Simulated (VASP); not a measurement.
# Cs (Im-3m) in VASP: further runs

The runs below take Cs through single point, relaxation of volume and atoms at fixed shape, with r2SCAN.

Everything below comes from runs of VASP 6.6.1. Logs are shortened: lines on timing, memory, paths and dates and some standing lists are left out, and cuts for length are marked.

## (1) The cell of the first run

It takes space group Im-3m (No. 229, cubic). Conventional cell: a = 6.234 Å, b = 6.234 Å, c = 6.234 Å, α = 90.00°, β = 90.00°, γ = 90.00°.

## (2) Single point, r2SCAN

Contents of POSCAR:

```
Cs
1.0
    5.3991406445     -0.0000000299     -0.0000000518
   -1.7997135200      5.0903586264     -0.0000000518
   -1.7997135200     -2.5451792385      4.4083799280
Cs
1
Direct
    0.0000000000      0.0000000000      0.0000000000
```

Contents of INCAR.step1:

```
SYSTEM = Cs
PREC = Accurate
ENCUT = 520
ISMEAR = 1
SIGMA = 0.05
LREAL = .FALSE.
LASPH = .TRUE.
NELM = 80
NBANDS = 10
GGA = PE
ALGO = Normal
EDIFF = 1E-4
LWAVE = .TRUE.
LCHARG = .FALSE.
```

Contents of INCAR.step2:

```
SYSTEM = Cs
PREC = Accurate
ENCUT = 520
EDIFF = 1E-6
ISMEAR = 1
SIGMA = 0.05
LREAL = .FALSE.
LASPH = .TRUE.
NELM = 80
ALGO = Normal
ISIF = 2
LWAVE = .FALSE.
LCHARG = .FALSE.
METAGGA = R2SCAN
LMIXTAU = .TRUE.
NBANDS = 10
ISTART = 1
```

Contents of KPOINTS:

```
Automatic mesh
0
G
  5 5 5
  0 0 0
```

Potentials or basis: VASP PAW PBE potentials, release 64 (Cs_sv).

Launch:

```bash
$ cat potpaw_PBE.64/Cs_sv/POTCAR > POTCAR
$ cp INCAR.step1 INCAR
$ mpirun -np 1 vasp_std > vasp.out
$ cp INCAR.step2 INCAR
$ mpirun -np 1 vasp_std > vasp.out
```

OUTCAR:

```text
SYSTEM = Cs
   PREC = Accurate
   ENCUT = 520
   EDIFF = 1E-6
   ISMEAR = 1
   LREAL = .FALSE.
   LASPH = .TRUE.
   NELM = 80
   ISIF = 2
   METAGGA = R2SCAN
   ISTART = 1

 ion  position               nearest neighbor table
   1  0.000  0.000  0.000-

  LATTYP: Found a body centered cubic cell.
 ALAT       =     6.2343906091

  Lattice vectors:

 A1 = (   5.3991406445,  -0.0000000299,  -0.0000000518)
 A2 = (  -1.7997135200,   5.0903586264,  -0.0000000518)
 A3 = (  -1.7997135200,  -2.5451792385,   4.4083799280)

Analysis of symmetry for initial positions (statically):
=====================================================================
 Subroutine PRICEL returns:
 Original cell was already a primitive cell.

 Routine SETGRP: Setting up the symmetry group for a
 body centered cubic supercell.

 Subroutine GETGRP returns: Found 48 space group operations
 (whereof 48 operations were pure point group operations)
 out of a pool of 48 trial point group operations.

The static configuration has the point symmetry O_h .

Analysis of symmetry for dynamics (positions and initial velocities):
=====================================================================
 Subroutine PRICEL returns:
 Original cell was already a primitive cell.

 Routine SETGRP: Setting up the symmetry group for a
 body centered cubic supercell.

 Subroutine GETGRP returns: Found 48 space group operations
 (whereof 48 operations were pure point group operations)
 out of a pool of 48 trial point group operations.

The dynamic configuration has the point symmetry O_h .

 Subroutine INISYM returns: Found 48 space group operations
 (whereof 48 operations are pure point group operations),
 and found     1 'primitive' translations

----------------------------------------------------------------------------------------

                                     Primitive cell

  volume of cell :     121.1580

  direct lattice vectors                    reciprocal lattice vectors
     5.399140645 -0.000000030 -0.000000052     0.185214662  0.065483272  0.113420350
    -1.799713520  5.090358626 -0.000000052     0.000000002  0.196449815  0.113420350
    -1.799713520 -2.545179238  4.408379928     0.000000002  0.000000003  0.226840705

  length of vectors
     5.399140645  5.399140645  5.399140645     0.226840705  0.226840705  0.226840705

  position of ions in fractional coordinates (direct lattice)
     0.000000000  0.000000000  0.000000000

  ion indices of the primitive-cell ions
   primitive index   ion index
                 1           1

----------------------------------------------------------------------------------------

 KPOINTS: Automatic mesh

Automatic generation of k-mesh.
 Grid dimensions read from file:
 generate k-points for:    5    5    5

 Generating k-lattice:

  Cartesian coordinates                     Fractional coordinates (reciprocal lattice)
     0.037042932  0.013096654  0.022684070     0.200000000  0.000000000  0.000000000
     0.000000000  0.039289963  0.022684070    -0.000000000  0.200000000  0.000000000
     0.000000000  0.000000001  0.045368141     0.000000000 -0.000000000  0.200000000

  Length of vectors
     0.045368141  0.045368141  0.045368141

  Shift w.r.t. Gamma in fractional coordinates (k-lattice)
     0.000000000  0.000000000  0.000000000

 Subroutine IBZKPT returns following result:
 ===========================================

 Found     10 irreducible k-points:

 Following reciprocal coordinates:
            Coordinates               Weight
  0.000000  0.000000  0.000000      1.000000
  0.200000 -0.000000  0.000000     12.000000
  0.400000 -0.000000  0.000000     12.000000
  0.200000  0.200000  0.000000     24.000000
  0.400000  0.200000  0.000000     24.000000
  0.200000  0.200000  0.200000      8.000000
 -0.200000  0.200000  0.200000      6.000000
 -0.400000  0.400000  0.200000     24.000000
 -0.400000 -0.400000  0.200000      8.000000
 -0.400000  0.400000  0.400000      6.000000
   k-points           NKPTS =     10   k-points in BZ     NKDIM =     10   number of bands    NBANDS=     10
   number of dos      NEDOS =    301   number of ions     NIONS =      1
   total plane-waves  NPLWV =  64000
   dimension x,y,z NGX =    40 NGY =   40 NGZ =   40
   dimension x,y,z NGXF=    80 NGYF=   80 NGZF=   80
   ions per type =               1
   NGX,Y,Z   is equivalent  to a cutoff of  12.32, 12.32, 12.32 a.u.
   NGXF,Y,Z  is equivalent  to a cutoff of  24.63, 24.63, 24.63 a.u.
 SYSTEM =  Cs
   PREC   = accura    normal or accurate (medium, high low for compatibility)
   ISTART =      1    job   : 0-new  1-cont  2-samecut
   ICHARG =      0    charge: 1-file 2-atom 10-const
   ISPIN  =      1    spin polarized calculation?
   LNONCOLLINEAR =      F non collinear calculations
   LSORBIT =      F    spin-orbit coupling
   LASPH  =      T    aspherical Exc in radial PAW
   ENCUT  =  520.0 eV  38.22 Ry    6.18 a.u.  10.04 10.04 10.04*2*pi/ulx,y,z
   NELM   =     80;   NELMIN=  2; NELMDL=  0     # of ELM steps
   EDIFF  = 0.1E-05   stopping-criterion for ELM
   LREAL  =      F    real-space projection
   EDIFFG = 0.1E-04   stopping-criterion for IOM
   NSW    =      0    number of steps for IOM
   IBRION =     -1    ionic relax: 0-MD 1-quasi-New 2-CG
   NFREE  =      0    steps in history (QN), initial steepest desc. (CG)
   ISIF   =      2    stress and relaxation
   ISYM   =      2    0-nonsym 1-usesym 2-fastsym
   POTIM  = 0.5000    time-step for ionic-motion
   TEBEG  =    0.0;   TEEND  =   0.0 temperature during run
   PSTRESS=    0.0 pullay stress
   NELECT =       9.0000    total number of electrons
   NUPDOWN=      -1.0000    fix difference up-down
   EMIN   =  10.00;   EMAX   =-10.00  energy-range for DOS
   EFERMI =   0.00;   METHOD = LEGACY
   ISMEAR =     1;   SIGMA  =   0.05  broadening in eV -4-tet -1-fermi 0-gaus
   EFERMI_NEDOS =   21; number of points for ismear=-14 and -15
   IALGO  =     38    algorithm
   IMIX   =      4    mixing-type and parameters
     AMIX     =   0.40;   BMIX     =  1.00
     AMIX_MAG =   1.60;   BMIX_MAG =  1.00
  volume/ion in A,a.u.               =     121.16       817.61
  Fermi-wavevector in a.u.,A,eV,Ry     =   0.688185  1.300480  6.443694  0.473598
  Thomas-Fermi vector in A             =   1.768913
   LORBIT       =      0    0 simple, 1 ext, 2 COOP (PROOUT), +10 PAW based schemes
   METAGGA = R2SCAN    functional components
   LHFCALC =     F    Hartree Fock is set to
   AEXX    =    0.0000 exact exchange contribution
   IVDW    =     0    specifies the selected vdW correction
   LEPSILON=     F    determine dielectric tensor
   LRPA    =     F    only Hartree local field effects (RPA)
 non-spin polarized calculation
 Methfessel and Paxton  Order N= 1 SIGMA  =   0.05
  energy-cutoff  :      520.00
  volume of cell :      121.16
 maximum number of plane-waves:      3319
   NGX = 21   NGY = 21   NGZ = 21

 number of electron       9.0000000 magnetization

 Free energy of the ion-electron system (eV)
  ---------------------------------------------------
  ext. energy  EPLUGINS =         0.00000000
  ---------------------------------------------------
  free energy    TOTEN  =       -25.02033756 eV

  energy without entropy =      -25.01803393  energy(sigma->0) =      -25.01956968

 E-fermi :   0.4785     XC(G=0):  -5.4999

 val. band max:        0.1629835075   @ k =   0.4000  -0.0000   0.0000
 cond. band min:       0.4899357984   @ k =  -0.4000   0.4000   0.2000
 fundamental gap:      0.3269522910
 Fermi energy:         0.4785358057

 k-point     1 :       0.0000    0.0000    0.0000
  band No.  band energies     occupation
      1     -24.4096      2.00000
      2     -10.7831      2.00000
      3     -10.7831      2.00000
      4     -10.7831      2.00000
      5      -1.3126      2.00000
      6       3.1956      0.00000
      7       3.1956      0.00000
      8       3.1956      0.00000
      9       4.0353      0.00000
     10       4.0353      0.00000

 k-point     2 :       0.2000   -0.0000    0.0000
  band No.  band energies     occupation
      1     -24.4076      2.00000
      2     -10.8244      2.00000
      3     -10.7962      2.00000
      4     -10.7832      2.00000
      5      -0.8829      2.00000
      6       2.5760      0.00000
      7       2.7815      0.00000
      8       3.6250      0.00000
      9       3.8290      0.00000
     10       3.9818      0.00000

 k-point     3 :       0.4000   -0.0000    0.0000
  band No.  band energies     occupation
      1     -24.4044      2.00000
      2     -10.8893      2.00000
      3     -10.8173      2.00000
      4     -10.7835      2.00000
      5       0.1630      2.00000
      6       1.4949      0.00000
      7       2.3333      0.00000
      8       3.9787      0.00000
      9       4.2674      0.00000
     10       4.8241      0.00000

 k-point     4 :       0.2000    0.2000    0.0000
  band No.  band energies     occupation
      1     -24.4050      2.00000
      2     -10.8675      2.00000
      3     -10.8144      2.00000
      4     -10.7921      2.00000
      5      -0.1205      2.00000
      6       1.9075      0.00000
      7       2.2526      0.00000
      8       3.7609      0.00000
      9       4.2570      0.00000
     10       4.4489      0.00000

 k-point     5 :       0.4000    0.2000    0.0000
  band No.  band energies     occupation
      1     -24.4034      2.00000
      2     -10.8855      2.00000
      3     -10.8368      2.00000
      4     -10.7946      2.00000
      5       0.8697     -0.00000
      6       1.1898     -0.00000
      7       1.9467      0.00000
      8       3.7657      0.00000
      9       4.4241      0.00000
     10       4.6759      0.00000

 k-point     6 :       0.2000    0.2000    0.2000
  band No.  band energies     occupation
      1     -24.4037      2.00000
      2     -10.8703      2.00000
      3     -10.8214      2.00000
      4     -10.8214      2.00000
      5       0.8268     -0.00000
      6       1.6101      0.00000
      7       1.6101      0.00000
      8       3.7065      0.00000
      9       4.5077      0.00000
     10       4.5077      0.00000

 k-point     7 :      -0.2000    0.2000    0.2000
  band No.  band energies     occupation
      1     -24.4057      2.00000
      2     -10.8302      2.00000
      3     -10.8101      2.00000
      4     -10.8101      2.00000
      5      -0.4839      2.00000
      6       2.4656      0.00000
      7       2.8544      0.00000
      8       2.8544      0.00000
      9       3.6777      0.00000
     10       4.4844      0.00000

 k-point     8 :      -0.4000    0.4000    0.2000
  band No.  band energies     occupation
      1     -24.4028      2.00000
      2     -10.8788      2.00000
      3     -10.8324      2.00000
      4     -10.8127      2.00000
      5       0.4899      0.62500
      6       1.5053      0.00000
      7       2.6494      0.00000
      8       2.8994      0.00000
      9       4.0524      0.00000
     10       4.6983      0.00000

 k-point     9 :      -0.4000   -0.4000    0.2000
  band No.  band energies     occupation
      1     -24.4015      2.00000
      2     -10.8676      2.00000
      3     -10.8676      2.00000
      4     -10.8190      2.00000
      5       1.2107     -0.00000
      6       1.2107     -0.00000
      7       1.9693      0.00000
      8       3.7036      0.00000
      9       3.7036      0.00000
     10       4.7441      0.00000

 k-point    10 :      -0.4000    0.4000    0.4000
  band No.  band energies     occupation
      1     -24.4003      2.00000
      2     -10.8640      2.00000
      3     -10.8565      2.00000
      4     -10.8565      2.00000
      5       0.9887     -0.00000
      6       1.2625     -0.00000
      7       3.2248      0.00000
      8       3.2482      0.00000
      9       3.2482      0.00000
     10       4.8000      0.00000

------------------------ aborting loop because EDIFF is reached ----------------------------------------

  FORCE on cell =-STRESS in cart. coord.  units (eV):
  Direction    XX          YY          ZZ          XY          YZ          ZX
  --------------------------------------------------------------------------------------
  -------------------------------------------------------------------------------------
  Total        0.0091486      0.0091486      0.0091486     -0.0000000     -0.0000000     -0.0000000
  in kB        0.1209794      0.1209794      0.1209794     -0.0000000     -0.0000000     -0.0000000
  external PRESSURE =       0.1209794 kB  Pullay stress =       0.0000000 kB

 VOLUME and BASIS-vectors are now :
 -----------------------------------------------------------------------------
  energy-cutoff  :      520.00
  volume of cell :      121.16
      direct lattice vectors                 reciprocal lattice vectors
     5.399140645 -0.000000030 -0.000000052     0.185214662  0.065483272  0.113420350
    -1.799713520  5.090358626 -0.000000052     0.000000002  0.196449815  0.113420350
    -1.799713520 -2.545179238  4.408379928     0.000000002  0.000000003  0.226840705

 POSITION                                       TOTAL-FORCE (eV/Angst)
 -----------------------------------------------------------------------------------
      0.00000      0.00000      0.00000         0.000000     -0.000000     -0.000000
 -----------------------------------------------------------------------------------
    total drift:                               -0.000000     -0.000000     -0.000000

  FREE ENERGIE OF THE ION-ELECTRON SYSTEM (eV)
  ---------------------------------------------------
  free  energy   TOTEN  =       -25.0203375595 eV

  energy  without entropy=      -25.0180339251  energy(sigma->0) =      -25.01956968
```

It took 55 s on 1 thread of Oxide Virtual Turin-like, shared host; peak memory 0.21 GiB.

What came out:

```
Free energy            : -25.0203 eV
Pressure               : 0.0 GPa
Band gap on the k mesh : zero (an odd number of electrons rules out a gap without spin polarisation)
```

Levels at points of the mesh, in eV from the Fermi level:
| k point | band 2 | band 3 | band 4 | band 5 | band 6 | band 7 |
| --- | --- | --- | --- | --- | --- | --- |
| (0.00, 0.00, 0.00) | -11.26 | -11.26 | -11.26 | -1.79 | 2.72 | 2.72 |

Caveat: the PAW data sets were made with another functional, which shifts forces and pressure a little; spin-orbit coupling is left out, which moves the levels of the heavy elements.

## (3) Relaxation of volume and atoms at fixed shape, r2SCAN

This run uses another cell than the first one, of 111.66 Å³/atom.

Contents of POSCAR:

```
Cs
1.0
    5.2541760000      0.0000000000      0.0000000000
   -1.7513919451      4.9536846583      0.0000000000
   -1.7513919451     -2.4768422128      4.2900168236
Cs
1
Direct
    0.0000000000      0.0000000000      0.0000000000
```

Contents of INCAR.step1:

```
SYSTEM = Cs
ALGO = Normal ; EDIFF = 1E-4
ENCUT = 600 ; GGA = PE
ISMEAR = 1 ; LASPH = .True.
LCHARG = .False. ; LREAL = .False.
LWAVE = .True. ; NELM = 60
PREC = Accurate ; SIGMA = 0.05
```

Contents of INCAR.step2:

```
SYSTEM = Cs
ALGO = Normal ; EDIFF = 1E-6
EDIFFG = -0.01 ; ENCUT = 600
IBRION = 2 ; ISIF = 8
ISMEAR = 1 ; ISTART = 1
LASPH = .True. ; LCHARG = .False.
LMIXTAU = .True. ; LREAL = .False.
LWAVE = .False. ; METAGGA = R2SCAN
NELM = 60 ; NSW = 60
PREC = Accurate ; SIGMA = 0.05
```

Contents of KPOINTS:

```
k-points
0
Gamma
  5 5 5
  0 0 0
```

Potentials or basis: VASP PAW PBE potentials, release 64 (Cs_sv).

Launch:

```bash
$ cat potpaw_PBE.64/Cs_sv/POTCAR > POTCAR
$ cp INCAR.step1 INCAR
$ mpirun -np 1 vasp_std > vasp.out
$ cp INCAR.step2 INCAR
$ mpirun -np 1 vasp_std > vasp.out
```

Run time: 2.7 min. Hardware: 1 thread of Oxide Virtual Turin-like, shared host; peak memory 0.24 GiB.

It converged, with:

```
Free energy                           : -25.0200 eV
Relaxed volume                        : 121.93 Å³/atom
Relaxed cell                          : a = 5.411 Å, b = 5.411 Å, c = 5.411 Å, α = 109.47°, β = 109.47°, γ = 109.47°
Space group after relaxing (to 0.1 Å) : Im-3m (No. 229)
Energy gained by relaxing             : 5.9 meV/atom
Ionic steps                           : 4
Pressure after relaxing               : 0.0 GPa
Band gap on the k mesh                : zero (an odd number of electrons rules out a gap without spin polarisation)
```

Step by step:
| step | energy change (eV) | largest force (eV/Å) | pressure (GPa) | volume (Å³) |
| --- | --- | --- | --- | --- |
| 1 | 0.0000 | 0.0000 | 0.19 | 111.66 |
| 2 | -0.0023 | 0.0000 | 0.15 | 113.85 |
| 3 | -0.0058 | 0.0000 | 0.02 | 120.61 |
| 4 | -0.0059 | 0.0000 | 0.00 | 121.93 |

Final structure:
```
Cs
1.0
     5.41057    0.00000    0.00000
    -1.80352    5.10113    0.00000
    -1.80352   -2.55057    4.41771
Cs
1
Direct
  0.00000 0.00000 0.00000
```

Levels at points of the mesh, in eV from the Fermi level:
```tsv
k point	band 1	band 2	band 3	band 4	band 5	band 6	band 7	band 8
(0.00, 0.00, 0.00)	-24.89	-11.27	-11.27	-11.27	-1.78	2.71	2.71	2.71
```

Caveat: the PAW data sets were made with another functional, which shifts forces and pressure a little; spin-orbit coupling is left out, which moves the levels of the heavy elements. Zero-point motion and thermal expansion aren't in these numbers.

The gap in the log of VASP goes by the Fermi energy; the results here count the filled bands.